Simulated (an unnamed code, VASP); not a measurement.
Ir in VASP and in the unnamed code

```
Ir
1.0
     0.00000    1.91540    1.91540
     1.91540    0.00000    1.91540
     1.91540    1.91540    0.00000
Ir
1
Direct
  0.00000 0.00000 0.00000
```

Alike in both runs: functional PBEsol; k mesh 20 × 20 × 20; occupations fermi-dirac, width 0.1 eV; no spin polarisation.

The unnamed code relaxed the structure, and its values are those at the end. VASP's run is a single point on that final structure, the one shown.

|  | VASP | unnamed code |
| --- | --- | --- |
| version | VASP 6.6.1 | unnamed code |
| potentials or method | VASP PAW PBE potentials, release 64 (Ir) | PAW with the unnamed code's default frozen-core files, scalar-relativistic |
| plane-wave cutoff (eV) | 520 | 420 |
| valence electrons in the cell | 9 | 17 |

```tsv
	VASP	unnamed code	unnamed code less VASP
pressure (GPa)	1.0	0.0	-0.99
```

VASP's potentials were made for PBE, not for PBEsol. With one functional, cell and mesh, what is left measures potentials, basis and numerics. VASP's potentials hold 9 valence electrons a cell and the unnamed code's 17, so a difference there can come from the potentials and not from the codes.

Spin-orbit coupling is off throughout.

Time and hardware:

|  | VASP | unnamed code |
| --- | --- | --- |
| wall time | not given | 8.7 s |
| run on | 1 core | 2 threads |
| processor | Intel Xeon Platinum 8275CL (Skylake/Cascade Lake) | Intel Xeon Platinum 8259CL (Skylake/Cascade Lake) |
| launch command | `mpirun -np 1 vasp_std > vasp.out` | `dft run input.yaml --threads 2 --pin off --max-ram 5120MiB --backend cpu --events-out ev --progress --plain --runs-dir out` |

Each time is that of a single run on a host shared with other jobs, which can slow it. The unnamed code's time covers its whole relaxation, of 4 steps. The unnamed code was a development build.
